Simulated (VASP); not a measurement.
Here is a VASP 6.6.1 calculation.

The input POSCAR:

```
SiO2
1.0
   -2.3885848797      2.4146137571      3.7697606263
    2.3704856368     -2.3478870885      3.7159729780
    2.4211115729      2.3804137817     -3.7274496093
Si O
2 4
Direct
   -0.0307515946     -0.0022305666     -0.0007496808
    0.7266070421      0.2897720004      0.5390523173
    0.9500067252      0.6383290985      0.8484468233
    0.3664321211      0.2330867362      0.3625046623
    0.7375185214      0.1218099156      0.1393711296
    0.8822663358      0.0196771364      0.6449320950
```

File INCAR.step1:

```
SYSTEM = SiO2
PREC = Accurate
ENCUT = 520
ISMEAR = 0
SIGMA = 0.02
LREAL = .FALSE.
LASPH = .TRUE.
NELM = 100
NBANDS = 25
GGA = PE
ALGO = Normal
EDIFF = 1E-4
LWAVE = .TRUE.
LCHARG = .FALSE.
```

File INCAR.step2:

```
SYSTEM = SiO2
PREC = Accurate
ENCUT = 520
EDIFF = 1E-6
ISMEAR = 0
SIGMA = 0.02
LREAL = .FALSE.
LASPH = .TRUE.
NELM = 100
ALGO = Normal
ISIF = 2
LWAVE = .FALSE.
LCHARG = .FALSE.
METAGGA = R2SCAN
LMIXTAU = .TRUE.
NBANDS = 25
ISTART = 1
```

Contents of KPOINTS:

```
regular mesh
0
G
  6 6 8
  0 0 0
```

Potentials or basis: VASP PAW PBE potentials, release 64 (Si, O).

Launch:

```bash
$ cat potpaw_PBE.64/Si/POTCAR potpaw_PBE.64/O/POTCAR > POTCAR
$ cp INCAR.step1 INCAR
$ mpirun -np 1 vasp_std > vasp.out
$ cp INCAR.step2 INCAR
$ mpirun -np 1 vasp_std > vasp.out
```

Q: Estimate the band gap on the k mesh.

A: 6.26 eV.

Q: Predict the pressure.

A: 6.9 GPa.

Q: Predict the largest force.

A: 8.386 eV/Å.

Stress tensor (GPa, compression positive):
```
 9.51 -4.36 12.60
-4.36  4.22  4.88
12.60  4.88  7.09
```

Caveat: the cell differs from its parent crystal (atoms moved at random and the cell strained at random); the cell stands under pressure; the PAW data sets were made with another functional, which shifts forces and pressure a little. A k mesh can miss the band edges.

The r2SCAN single point behind this (6 atoms in its input) took 30 min on one MPI rank of Intel Xeon 8259CL. The host was shared, so the time is rough.
